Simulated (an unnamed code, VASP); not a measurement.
Two plane-wave programs on HfB2

```
Hf B
1.0
     3.10265    0.00000    0.00000
    -1.55132    2.68697    0.00000
     0.00000    0.00000    3.42394
Hf B
1 2
Cartesian
  0.0000 0.0000 0.0000
  0.0000 1.7913 1.7120
  1.5513 0.8957 1.7120
```

Alike in both runs: functional LDA; k mesh 12 × 12 × 9; occupations fermi-dirac, width 0.1 eV; no spin polarisation.

The unnamed code relaxed the structure, and its values are those at the end. VASP's run is a single point on that final structure, the one shown.

```csv
,VASP,unnamed code
version,VASP 6.6.1,unnamed code
potentials or method,"VASP PAW LDA potentials, release 64 (Hf_pv, B), cutoff 520 eV",PAW plane waves
valence electrons in the cell,16,32
```

|  | VASP | unnamed code | unnamed code less VASP |
| --- | --- | --- | --- |
| gap on the k mesh at the Fermi level (eV) | none | none | - |
| pressure (GPa) | 0.6 | 0.0 | -0.68 |

LDA's correlation is that of Perdew and Zunger in VASP and of Perdew and Wang (1992) in the unnamed code. A gap of «none» marks a metal or a gap that the smearing closes. VASP's potentials hold 16 valence electrons a cell and the unnamed code's 32, so a difference there can come from the potentials and not from the codes.

Neither program's run includes spin-orbit coupling.

Cost of the runs:

- unnamed code: 11 s of wall time on 2 threads of an Arm Neoverse V1, started by `dft run input.yaml --threads 2 --pin off --max-ram 5632MiB --backend cpu --events-out ev --progress --plain --runs-dir out`.

Each time is that of a single run on a shared host, so it is rough. The unnamed code's time covers its whole relaxation, of 6 steps. The unnamed code was a development build.
